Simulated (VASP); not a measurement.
# Na2AgBr3 in VASP: single point with PBEsol

Aim: the single point of Na2AgBr3 with PBEsol.

Everything below comes from runs of VASP 6.6.1. Logs are shortened: lines on timing, memory, paths and dates and some standing lists are left out, and cuts for length are marked.

## Step 1: The cell of the first run

The typed cell holds 6 atoms: a = 7.111 Å, b = 7.112 Å, c = 7.111 Å, α = 146.05°, β = 131.54°, γ = 60.48°.

## Step 2: Single point, PBEsol

The input, INCAR:

```
SYSTEM = Na2AgBr3
PREC = Accurate
ENCUT = 520
EDIFF = 1E-6
ISMEAR = -1
SIGMA = 0.05
LREAL = .False.
LASPH = .True.
NELM = 100
ALGO = Normal
ISIF = 2
LWAVE = .False.
LCHARG = .False.
GGA = PS
NBANDS = 32
```

The input, KPOINTS:

```
Automatic mesh
0
Gamma
  6 6 6
  0 0 0
```

The input, POSCAR:

```
Na2AgBr3
1.0
   -2.0749301452      2.9181627644      6.1434871858
    2.0771057284     -2.9179052120      6.1441021828
    2.0751215215      2.9180568952     -6.1433737189
Na Ag Br
2 1 3
Direct
    0.6636888457      0.6674472162      0.0006552014
    0.3306995733      0.3346323309      0.0008186800
   -0.0028589571      0.0010307024      0.0006740617
    0.4971884561      0.0010639327      0.5007522078
    0.1560399262      0.6600764479      0.5009344567
    0.8383592821      0.3420573613      0.5005878422
```

Potentials or basis: VASP PAW PBE potentials, release 64 (Na_pv, Ag, Br).

On the command line:

```sh
$ cat potpaw_PBE.64/Na_pv/POTCAR potpaw_PBE.64/Ag/POTCAR potpaw_PBE.64/Br/POTCAR > POTCAR
$ mpirun -np 1 vasp_std > vasp.out
```

OUTCAR:

```text
SYSTEM = Na2AgBr3
   PREC = Accurate
   ENCUT = 520
   EDIFF = 1E-6
   ISMEAR = -1
   LREAL = .False.
   LASPH = .True.
   NELM = 100
   ISIF = 2
   GGA = PS

 ion  position               nearest neighbor table
   1  0.664  0.667  0.001-
   2  0.331  0.335  0.001-
   3  0.997  0.001  0.001-   5 2.85   6 2.85   6 2.85   5 2.85   4 2.92   4 2.92
   4  0.497  0.001  0.501-   3 2.92   3 2.92
   5  0.156  0.660  0.501-   3 2.85   3 2.85
   6  0.838  0.342  0.501-   3 2.85   3 2.85

  LATTYP: Found a triclinic cell.
 ALAT       =    10.8954396936
 B/A-ratio  =     0.5356571032
 C/A-ratio  =     0.3810977283
 COS(alpha) =     0.0000693251
 COS(beta)  =     0.1908033334
 COS(gamma) =     0.8035216501

  Lattice vectors:

 A1 = (  -2.0774884810,  -8.7545341072,  -6.1443291166)
 A2 = (  -0.0001913763,  -5.8362196596,  -0.0001134669)
 A3 = (  -4.1522272499,  -0.0001516832,  -0.0007284639)

Analysis of symmetry for initial positions (statically):
=====================================================================
 Subroutine PRICEL returns:
 Original cell was already a primitive cell.

 Routine SETGRP: Setting up the symmetry group for a
 triclinic supercell.

 Subroutine GETGRP returns: Found  1 space group operations
 (whereof  1 operations were pure point group operations)
 out of a pool of  2 trial point group operations.

The static configuration has the point symmetry C_1 .

Analysis of symmetry for dynamics (positions and initial velocities):
=====================================================================
 Subroutine PRICEL returns:
 Original cell was already a primitive cell.

 Routine SETGRP: Setting up the symmetry group for a
 triclinic supercell.

 Subroutine GETGRP returns: Found  1 space group operations
 (whereof  1 operations were pure point group operations)
 out of a pool of  2 trial point group operations.

The dynamic configuration has the point symmetry C_1 .

 Subroutine INISYM returns: Found  1 space group operations
 (whereof  1 operations are pure point group operations),
 and found     1 'primitive' translations

----------------------------------------------------------------------------------------

                                     Primitive cell

[... 96 lines left out ...]
   ENCUT  =  520.0 eV  38.22 Ry    6.18 a.u.  13.22 13.22 13.22*2*pi/ulx,y,z
   NELM   =    100;   NELMIN=  2; NELMDL= -5     # of ELM steps
   EDIFF  = 0.1E-05   stopping-criterion for ELM
   LREAL  =      F    real-space projection
   EDIFFG = 0.1E-04   stopping-criterion for IOM
   NSW    =      0    number of steps for IOM
   IBRION =     -1    ionic relax: 0-MD 1-quasi-New 2-CG
   NFREE  =      0    steps in history (QN), initial steepest desc. (CG)
   ISIF   =      2    stress and relaxation
   ISYM   =      2    0-nonsym 1-usesym 2-fastsym
   POTIM  = 0.5000    time-step for ionic-motion
   TEBEG  =    0.0;   TEEND  =   0.0 temperature during run
   PSTRESS=    0.0 pullay stress
   NELECT =      46.0000    total number of electrons
   NUPDOWN=      -1.0000    fix difference up-down
   EMIN   =  10.00;   EMAX   =-10.00  energy-range for DOS
   EFERMI =   0.00;   METHOD = LEGACY
   ISMEAR =    -1;   SIGMA  =   0.05  broadening in eV -4-tet -1-fermi 0-gaus
   EFERMI_NEDOS =   21; number of points for ismear=-14 and -15
   IALGO  =     38    algorithm
   IMIX   =      4    mixing-type and parameters
     AMIX     =   0.40;   BMIX     =  1.00
     AMIX_MAG =   1.60;   BMIX_MAG =  1.00
  volume/ion in A,a.u.               =      24.81       167.45
  Fermi-wavevector in a.u.,A,eV,Ry     =   1.106737  2.091429 16.665314  1.224866
  Thomas-Fermi vector in A             =   2.243242
   LORBIT       =      0    0 simple, 1 ext, 2 COOP (PROOUT), +10 PAW based schemes
   GGA     = PS    functional components
   LHFCALC =     F    Hartree Fock is set to
   AEXX    =    0.0000 exact exchange contribution
   IVDW    =     0    specifies the selected vdW correction
   LEPSILON=     F    determine dielectric tensor
   LRPA    =     F    only Hartree local field effects (RPA)
 non-spin polarized calculation
  energy-cutoff  :      520.00
  volume of cell :      148.88
 maximum number of plane-waves:      4024
 NGX is ok and might be reduce to    54

 number of electron      46.0000000 magnetization

 Free energy of the ion-electron system (eV)
  ---------------------------------------------------
  ext. energy  EPLUGINS =         0.00000000
  ---------------------------------------------------
  free energy    TOTEN  =       -18.40358658 eV

  energy without entropy =      -18.40358658  energy(sigma->0) =      -18.40358658

 E-fermi :   2.5068     XC(G=0):  -8.8720

 val. band max:        1.4332359479   @ k =   0.3333   0.1667   0.1667
 cond. band min:       3.4480873810   @ k =   0.0000   0.0000   0.0000
 fundamental gap:      2.0148514331
 Fermi energy:         2.5068477089

 k-point     1 :       0.0000    0.0000    0.0000
  band No.  band energies     occupation
      1     -21.1349      2.00000
      2     -21.1318      2.00000
      3     -21.1262      2.00000
      4     -21.1257      2.00000
      5     -21.1250      2.00000
      6     -21.1240      2.00000
[... 829 lines left out ...]
     31       9.3711      0.00000
     32       9.8298      0.00000

 [... further k-points ...]

------------------------ aborting loop because EDIFF is reached ----------------------------------------

  FORCE on cell =-STRESS in cart. coord.  units (eV):
  Direction    XX          YY          ZZ          XY          YZ          ZX
  --------------------------------------------------------------------------------------
  -------------------------------------------------------------------------------------
  Total       -0.0071168      0.0121701     -0.0014762     -0.0005861     -0.0001753     -0.0042209
  in kB       -0.0765859      0.1309648     -0.0158857     -0.0063076     -0.0018863     -0.0454220
  external PRESSURE =       0.0128311 kB  Pullay stress =       0.0000000 kB

 VOLUME and BASIS-vectors are now :
 -----------------------------------------------------------------------------
  energy-cutoff  :      520.00
  volume of cell :      148.88
      direct lattice vectors                 reciprocal lattice vectors
    -2.074930145  2.918162764  6.143487186    -0.000020536  0.171342209  0.081379340
     2.077105728 -2.917905212  6.144102183     0.240820333 -0.000009478  0.081340290
     2.075121521  2.918056895 -6.143373719     0.240828352  0.171335895 -0.000046231

 POSITION                                       TOTAL-FORCE (eV/Angst)
 -----------------------------------------------------------------------------------
      0.01061     -0.00888      8.17420         0.000152     -0.000025      0.002077
      0.01059     -0.00900      4.08263         0.000041     -0.000069     -0.001488
     -2.06546      2.90878      6.12811         0.000221      0.000137     -0.000203
      0.00970      2.90900     -0.01530        -0.000138     -0.000084     -0.000006
      2.08678     -0.00894      1.93678        -0.000454      0.000060     -0.004244
      0.00973      2.90912      4.17679         0.000178     -0.000019      0.003864
 -----------------------------------------------------------------------------------
    total drift:                               -0.000060      0.000050      0.000592

  FREE ENERGIE OF THE ION-ELECTRON SYSTEM (eV)
  ---------------------------------------------------
  free  energy   TOTEN  =       -18.4035865777 eV

  energy  without entropy=      -18.4035865775  energy(sigma->0) =      -18.40358658
```

OSZICAR:

```text
N       E                     dE             d eps       ncg     rms          rms(c)
DAV:   1     0.409899002734E+03    0.40990E+03   -0.21119E+04  7224   0.140E+03
DAV:   2     0.243481413717E+02   -0.38555E+03   -0.36362E+03  7520   0.357E+02
DAV:   3    -0.174257899509E+02   -0.41774E+02   -0.41098E+02  8896   0.120E+02
DAV:   4    -0.187874410030E+02   -0.13617E+01   -0.13577E+01  8648   0.229E+01
DAV:   5    -0.188154650516E+02   -0.28024E-01   -0.28016E-01  8680   0.340E+00    0.540E+00
DAV:   6    -0.184152397725E+02    0.40023E+00   -0.83284E-01  8584   0.800E+00    0.385E+00
DAV:   7    -0.183998264124E+02    0.15413E-01   -0.36469E-01  8544   0.294E+00    0.199E+00
DAV:   8    -0.184027288702E+02   -0.29025E-02   -0.21944E-02  8568   0.124E+00    0.450E-01
DAV:   9    -0.184033493563E+02   -0.62049E-03   -0.27974E-03  8728   0.644E-01    0.976E-02
DAV:  10    -0.184035575708E+02   -0.20821E-03   -0.60241E-04  8112   0.157E-01    0.488E-02
DAV:  11    -0.184035907582E+02   -0.33187E-04   -0.10712E-04  8576   0.124E-01    0.203E-02
DAV:  12    -0.184035861428E+02    0.46154E-05   -0.31751E-05  8720   0.636E-02    0.738E-03
DAV:  13    -0.184035865777E+02   -0.43492E-06   -0.48174E-06  8376   0.112E-02
   1 F= -.18403587E+02 E0= -.18403587E+02  d E =-.197941E-09
```

It took 21 min on 1 thread of Intel Xeon 8481C, shared host; peak memory 0.74 GiB.

Results:

| Quantity | Value |
| --- | --- |
| Free energy | -18.4036 eV |
| Pressure | 0.0 GPa |
| Largest force | 0.004 eV/Å |
| Band gap on the k mesh | 2.01 eV (least direct gap 2.44 eV) |

Forces in eV/Å, atoms in the order of the input:
```
Na   0.000  0.000  0.002
Na   0.000  0.000 -0.001
Ag   0.000  0.000  0.000
Br   0.000  0.000  0.000
Br   0.000  0.000 -0.004
Br   0.000  0.000  0.004
```

Levels at points of the mesh, in eV from the valence-band top:
```
           k point  band 21  band 22  band 23  band 24  band 25  band 26
(0.00, 0.00, 0.00)    -1.30    -1.29    -0.43     2.01     5.15     5.47
(0.50, 0.00, 0.00)    -1.22    -0.29    -0.04     4.21     4.41     5.18
(0.00, 0.50, 0.00)    -1.70    -1.52    -0.47     3.27     5.73     5.99
(0.50, 0.50, 0.00)    -1.55    -0.41    -0.03     4.54     4.81     6.21
(0.00, 0.00, 0.50)    -1.55    -0.41    -0.03     4.54     4.81     6.21
(0.50, 0.00, 0.50)    -1.70    -1.52    -0.47     3.27     5.73     5.99
(0.00, 0.50, 0.50)    -1.22    -0.29    -0.04     4.21     4.41     5.18
(0.50, 0.50, 0.50)    -1.39    -1.29    -0.15     3.18     4.61     4.93
```

Caveat: the PAW data sets were made with another functional, which shifts forces and pressure a little.
